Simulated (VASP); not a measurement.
# Al in VASP: single point with PBE

Aim: the single point of Al with PBE.

Program: VASP 6.6.1. These are calculated values, not measurements. Logs are shortened: lines on timing, memory, paths and dates and some standing lists are left out, and cuts for length are marked.

## 1. The cell of the first run

The cell holds a slab with vacuum, 4 atoms: a = 2.911 Å, b = 2.911 Å, c = 26.029 Å, α = 90.00°, β = 90.00°, γ = 90.00°.

## 2. Single point, PBE

Input file INCAR:

```
SYSTEM = Al
PREC = Accurate
ENCUT = 400
EDIFF = 1E-6
ISMEAR = 1
SIGMA = 0.1
LREAL = .False.
LASPH = .True.
NELM = 120
ALGO = Normal
ISIF = 2
LWAVE = .False.
LCHARG = .False.
LDIPOL = .True.
IDIPOL = 3
DIPOL = 0.5 0.5 0.660
GGA = PE
NBANDS = 14
GGA_COMPAT = .False.
NELMDL = -8
```

Input file KPOINTS:

```
Automatic mesh
0
Gamma
  18 18 1
  0 0 0
```

Input file POSCAR:

```
Al
1.0
    2.9108335801      0.0000000000      0.0000000000
    0.0000000000      2.9108335801      0.0000000000
    0.0000000000      0.0000000000     26.0291690408
Al
4
Direct
    0.0000000000      0.0000000000      0.5475671436
    0.5000000000      0.5000000000      0.6219975063
    0.0000000000      0.0000000000      0.6974703504
    0.5000000000      0.5000000000      0.7748465842
```

Potentials or basis: VASP PAW PBE potentials, release 64 (Al).

Command:

```sh
> cat potpaw_PBE.64/Al/POTCAR > POTCAR
> mpirun -np 1 vasp_std > vasp.out
```

OUTCAR:

```text
SYSTEM = Al
   PREC = Accurate
   ENCUT = 400
   EDIFF = 1E-6
   ISMEAR = 1
   LREAL = .False.
   LASPH = .True.
   NELM = 120
   ISIF = 2
   GGA = PE
   NELMDL = -8

 ion  position               nearest neighbor table
   1  0.000  0.000  0.548-   2 2.83   2 2.83   2 2.83   2 2.83
   2  0.500  0.500  0.622-   1 2.83   1 2.83   1 2.83   1 2.83   3 2.85   3 2.85   3 2.85   3 2.85

   3  0.000  0.000  0.697-   2 2.85   2 2.85   2 2.85   2 2.85   4 2.88   4 2.88   4 2.88   4 2.88

   4  0.500  0.500  0.775-   3 2.88   3 2.88   3 2.88   3 2.88

  LATTYP: Found a simple tetragonal cell.
 ALAT       =     2.9108335801
 C/A-ratio  =     8.9421701119

  Lattice vectors:

 A1 = (   2.9108335801,   0.0000000000,   0.0000000000)
 A2 = (   0.0000000000,   2.9108335801,   0.0000000000)
 A3 = (   0.0000000000,   0.0000000000,  26.0291690408)

Analysis of symmetry for initial positions (statically):
=====================================================================
 Subroutine PRICEL returns:
 Original cell was already a primitive cell.

 Routine SETGRP: Setting up the symmetry group for a
 simple tetragonal supercell.

 Subroutine GETGRP returns: Found  8 space group operations
 (whereof  8 operations were pure point group operations)
 out of a pool of 16 trial point group operations.

The static configuration has the point symmetry C_4v.

Analysis of symmetry for dynamics (positions and initial velocities):
=====================================================================
 Subroutine PRICEL returns:
 Original cell was already a primitive cell.

 Routine SETGRP: Setting up the symmetry group for a
 simple tetragonal supercell.

 Subroutine GETGRP returns: Found  8 space group operations
 (whereof  8 operations were pure point group operations)
 out of a pool of 16 trial point group operations.

The dynamic configuration has the point symmetry C_4v.

 Subroutine INISYM returns: Found  8 space group operations
 (whereof  8 operations are pure point group operations),
 and found     1 'primitive' translations

----------------------------------------------------------------------------------------

                                     Primitive cell

  volume of cell :     220.5439

  direct lattice vectors                    reciprocal lattice vectors
     2.910833580  0.000000000  0.000000000     0.343544202  0.000000000  0.000000000
     0.000000000  2.910833580  0.000000000     0.000000000  0.343544202  0.000000000
     0.000000000  0.000000000 26.029169041     0.000000000  0.000000000  0.038418437

  length of vectors
     2.910833580  2.910833580 26.029169041     0.343544202  0.343544202  0.038418437

  position of ions in fractional coordinates (direct lattice)
     0.000000000  0.000000000  0.547567144
     0.500000000  0.500000000  0.621997506
     0.000000000  0.000000000  0.697470350
     0.500000000  0.500000000  0.774846584

  ion indices of the primitive-cell ions
   primitive index   ion index
                 1           1
                 2           2
                 3           3
                 4           4

----------------------------------------------------------------------------------------

 KPOINTS: Automatic mesh

Automatic generation of k-mesh.
 Grid dimensions read from file:
 generate k-points for:   18   18    1

 Generating k-lattice:

  Cartesian coordinates                     Fractional coordinates (reciprocal lattice)
     0.019085789  0.000000000  0.000000000     0.055555556  0.000000000  0.000000000
     0.000000000  0.019085789  0.000000000     0.000000000  0.055555556  0.000000000
     0.000000000  0.000000000  0.038418437     0.000000000  0.000000000  1.000000000

  Length of vectors
     0.019085789  0.019085789  0.038418437

  Shift w.r.t. Gamma in fractional coordinates (k-lattice)
     0.000000000  0.000000000  0.000000000

 Subroutine IBZKPT returns following result:
 ===========================================

 Found     55 irreducible k-points:

 Following reciprocal coordinates:
            Coordinates               Weight
  0.000000  0.000000  0.000000      1.000000
  0.055556  0.000000  0.000000      4.000000
  0.111111  0.000000  0.000000      4.000000
  0.166667  0.000000  0.000000      4.000000
  0.222222  0.000000  0.000000      4.000000
  0.277778  0.000000  0.000000      4.000000
[... 16 lines left out ...]
  0.277778  0.111111  0.000000      8.000000
  0.333333  0.111111  0.000000      8.000000
 [... further k-points ...]
   k-points           NKPTS =     55   k-points in BZ     NKDIM =     55   number of bands    NBANDS=     14
   number of dos      NEDOS =    301   number of ions     NIONS =      4
   total plane-waves  NPLWV =  72000
   dimension x,y,z NGX =    20 NGY =   20 NGZ =  180
   dimension x,y,z NGXF=    40 NGYF=   40 NGZF=  360
   ions per type =               4
   NGX,Y,Z   is equivalent  to a cutoff of  11.42, 11.42, 11.50 a.u.
   NGXF,Y,Z  is equivalent  to a cutoff of  22.85, 22.85, 22.99 a.u.
 SYSTEM =  Al
   PREC   = accura    normal or accurate (medium, high low for compatibility)
   ISTART =      0    job   : 0-new  1-cont  2-samecut
   ICHARG =      2    charge: 1-file 2-atom 10-const
   ISPIN  =      1    spin polarized calculation?
   LNONCOLLINEAR =      F non collinear calculations
   LSORBIT =      F    spin-orbit coupling
   LASPH  =      T    aspherical Exc in radial PAW
   ENCUT  =  400.0 eV  29.40 Ry    5.42 a.u.   4.75  4.75 42.45*2*pi/ulx,y,z
   NELM   =    120;   NELMIN=  2; NELMDL= -8     # of ELM steps
   EDIFF  = 0.1E-05   stopping-criterion for ELM
   LREAL  =      F    real-space projection
   EDIFFG = 0.1E-04   stopping-criterion for IOM
   NSW    =      0    number of steps for IOM
   IBRION =     -1    ionic relax: 0-MD 1-quasi-New 2-CG
   NFREE  =      0    steps in history (QN), initial steepest desc. (CG)
   ISIF   =      2    stress and relaxation
   ISYM   =      2    0-nonsym 1-usesym 2-fastsym
   POTIM  = 0.5000    time-step for ionic-motion
   TEBEG  =    0.0;   TEEND  =   0.0 temperature during run
   PSTRESS=    0.0 pullay stress
   NELECT =      12.0000    total number of electrons
   NUPDOWN=      -1.0000    fix difference up-down
   EMIN   =  10.00;   EMAX   =-10.00  energy-range for DOS
   EFERMI =   0.00;   METHOD = LEGACY
   ISMEAR =     1;   SIGMA  =   0.10  broadening in eV -4-tet -1-fermi 0-gaus
   EFERMI_NEDOS =   21; number of points for ismear=-14 and -15
   IALGO  =     38    algorithm
   IMIX   =      4    mixing-type and parameters
     AMIX     =   0.40;   BMIX     =  1.00
     AMIX_MAG =   1.60;   BMIX_MAG =  1.00
  volume/ion in A,a.u.               =      55.14       372.08
  Fermi-wavevector in a.u.,A,eV,Ry     =   0.620350  1.172292  5.235989  0.384834
  Thomas-Fermi vector in A             =   1.679470
   LORBIT       =      0    0 simple, 1 ext, 2 COOP (PROOUT), +10 PAW based schemes
   GGA     = PE    functional components
   LHFCALC =     F    Hartree Fock is set to
   AEXX    =    0.0000 exact exchange contribution
   IVDW    =     0    specifies the selected vdW correction
   LEPSILON=     F    determine dielectric tensor
   LRPA    =     F    only Hartree local field effects (RPA)
 non-spin polarized calculation
 Methfessel and Paxton  Order N= 1 SIGMA  =   0.10
  energy-cutoff  :      400.00
  volume of cell :      220.54
 maximum number of plane-waves:      4054
 NGX is ok and might be reduce to    20

 dipolmoment           0.000000      0.000000      0.037288 electrons x Angstroem

 number of electron      11.9999999 magnetization

 dipolmoment           0.000000      0.000000     -0.000866 electrons x Angstroem

 Free energy of the ion-electron system (eV)
  ---------------------------------------------------
  ext. energy  EPLUGINS =         0.00000000
  ---------------------------------------------------
  free energy    TOTEN  =       -13.90262948 eV

  energy without entropy =      -13.90159024  energy(sigma->0) =      -13.90228306

 E-fermi :  -0.6465     XC(G=0):  -3.8559

 val. band max:       -0.6542758749   @ k =   0.2222   0.1667   0.0000
 cond. band min:      -0.6161519592   @ k =   0.2778   0.1111   0.0000
 fundamental gap:      0.0381239157
 Fermi energy:        -0.6465215081

 k-point     1 :       0.0000    0.0000    0.0000
  band No.  band energies     occupation
      1     -11.1389      2.00000
      2      -9.6888      2.00000
      3      -7.4576      2.00000
      4      -4.5543      2.00000
      5      -2.2367      2.00000
      6       1.2537     -0.00000
      7       3.0246      0.00000
      8       3.7804      0.00000
      9       3.9218      0.00000
     10       4.8187      0.00000
     11       4.8688      0.00000
     12       4.8688      0.00000
     13       5.1134      0.00000
     14       5.1402      0.00000

 k-point     2 :       0.0556    0.0000    0.0000
  band No.  band energies     occupation
      1     -11.0852      2.00000
      2      -9.6355      2.00000
      3      -7.4049      2.00000
      4      -4.5020      2.00000
      5      -2.1870      2.00000
      6       1.3015     -0.00000
      7       3.0775      0.00000
      8       3.4474      0.00000
      9       3.8394      0.00000
     10       3.9756      0.00000
     11       4.7761      0.00000
     12       4.9152      0.00000
     13       5.1658      0.00000
     14       5.2026      0.00000

 k-point     3 :       0.1111    0.0000    0.0000
  band No.  band energies     occupation
      1     -10.9240      2.00000
      2      -9.4756      2.00000
      3      -7.2469      2.00000
      4      -4.3454      2.00000
      5      -2.0381      2.00000
      6       1.4094      0.00000
      7       2.0006      0.00000
      8       3.2013      0.00000
      9       3.3298      0.00000
     10       3.9964      0.00000
     11       4.1418      0.00000
     12       5.0545      0.00000
     13       5.3115      0.00000
     14       5.3570      0.00000

 k-point     4 :       0.1667    0.0000    0.0000
  band No.  band energies     occupation
      1     -10.6558      2.00000
      2      -9.2096      2.00000
      3      -6.9839      2.00000
      4      -4.0852      2.00000
      5      -1.7911      2.00000
      6       0.4293     -0.00000
      7       1.7523      0.00000
      8       1.8206      0.00000
      9       3.5120      0.00000
     10       3.9366      0.00000
     11       4.2841      0.00000
     12       4.4131      0.00000
     13       5.2867      0.00000
     14       5.5977      0.00000

 k-point     5 :       0.2222    0.0000    0.0000
  band No.  band energies     occupation
      1     -10.2811      2.00000
      2      -8.8381      2.00000
      3      -6.6167      2.00000
      4      -3.7228      2.00000
      5      -1.4506      2.00000
      6      -0.9813      2.00002
      7       0.4142     -0.00000
      8       2.0398      0.00000
      9       2.6191      0.00000
     10       3.8856      0.00000
     11       4.6456      0.00000
[... 276 lines left out ...]
 k-point    22 :       0.2222    0.1111    0.0000
  band No.  band energies     occupation
      1     -10.0674      2.00000
      2      -8.6261      2.00000
      3      -6.4071      2.00000
      4      -3.5154      2.00000
      5      -1.2515      2.00000
      6      -0.8150      2.03841
      7       0.5726     -0.00000
      8       2.1824      0.00000
      9       2.7370      0.00000
     10       3.1542      0.00000
     11       4.0724      0.00000
     12       4.4091      0.00000
     13       4.8681      0.00000
     14       5.0148      0.00000

 k-point    23 :       0.2778    0.1111    0.0000
  band No.  band energies     occupation
      1      -9.5879      2.00000
      2      -8.1505      2.00000
      3      -5.9372      2.00000
      4      -3.0552      2.00000
      5      -2.1390      2.00000
      6      -0.9354      2.00034
      7      -0.6162      0.51132
      8       1.3740      0.00000
      9       2.7213      0.00000
     10       3.5583      0.00000
     11       4.2620      0.00000
     12       4.5515      0.00000
     13       4.8454      0.00000
     14       5.3374      0.00000

 k-point    24 :       0.3333    0.1111    0.0000
  band No.  band energies     occupation
      1      -9.0039      2.00000
      2      -7.5715      2.00000
      3      -5.3655      2.00000
      4      -3.3995      2.00000
      5      -2.4959      2.00000
      6      -2.0178      2.00000
      7      -0.2492     -0.00000
      8       0.1700     -0.00000
      9       3.0968      0.00000
     10       3.2458      0.00000
     11       4.0753      0.00000
     12       5.1234      0.00000
     13       5.3321      0.00000
     14       5.3757      0.00000

 [... further k-points ...]

------------------------ aborting loop because EDIFF is reached ----------------------------------------

 vacuum level on the upper side and lower side of the slab       (xc-potential included)        -0.175        -0.159

  FORCE on cell =-STRESS in cart. coord.  units (eV):
  Direction    XX          YY          ZZ          XY          YZ          ZX
  --------------------------------------------------------------------------------------
  -------------------------------------------------------------------------------------
  Total       -2.3312077     -2.3312077      0.6557601      0.0000000      0.0000000     -0.0000000
  in kB      -16.9354405    -16.9354405      4.7638770      0.0000000      0.0000000     -0.0000000
  external PRESSURE =      -9.7023347 kB  Pullay stress =       0.0000000 kB

 VOLUME and BASIS-vectors are now :
 -----------------------------------------------------------------------------
  energy-cutoff  :      400.00
  volume of cell :      220.54
      direct lattice vectors                 reciprocal lattice vectors
     2.910833580  0.000000000  0.000000000     0.343544202  0.000000000  0.000000000
     0.000000000  2.910833580  0.000000000     0.000000000  0.343544202  0.000000000
     0.000000000  0.000000000 26.029169041     0.000000000  0.000000000  0.038418437

 POSITION                                       TOTAL-FORCE (eV/Angst)
 -----------------------------------------------------------------------------------
      0.00000      0.00000     14.25272         0.000000     -0.000000     -0.218874
      1.45542      1.45542     16.19008        -0.000000     -0.000000      0.133622
      0.00000      0.00000     18.15457         0.000000     -0.000000      0.048945
      1.45542      1.45542     20.16861         0.000000      0.000000      0.036307
 -----------------------------------------------------------------------------------
    total drift:                               -0.000000      0.000000     -0.000010

  FREE ENERGIE OF THE ION-ELECTRON SYSTEM (eV)
  ---------------------------------------------------
  free  energy   TOTEN  =       -13.9026294792 eV

  energy  without entropy=      -13.9015902355  energy(sigma->0) =      -13.90228306

 vacuum level on the upper side and lower side of the slab         3.638         3.654
```

Wall time 2.2 min (1 thread of Intel Xeon 8481C, shared host); peak memory 0.29 GiB.

Results:

| Property | Result |
| --- | --- |
| Free energy | -13.9026 eV |
| Largest force | 0.219 eV/Å |
| Band gap on the k mesh | zero (bands 6 and 7 overlap by 2.79 eV) |

Forces in eV/Å, atoms in the order of the input:
```
Al   0.000  0.000 -0.219
Al   0.000  0.000  0.134
Al   0.000  0.000  0.049
Al   0.000  0.000  0.036
```

Levels at points of the mesh, in eV from the Fermi level:
```
           k point  band 2  band 3  band 4  band 5  band 6  band 7  band 8  band 9  band 10  band 11
(0.00, 0.00, 0.00)   -9.04   -6.81   -3.91   -1.59    1.90    3.67    4.43    4.57     5.47     5.52
(0.50, 0.00, 0.00)   -6.19   -4.79   -4.77   -2.63   -2.60    0.24    0.26    2.59     2.63     6.18
(0.50, 0.50, 0.00)   -2.58   -1.39   -1.32   -1.23   -1.23    0.12    0.17    0.87     0.87     2.16
```

The gap in the log of VASP goes by the Fermi energy; the results here count the filled bands.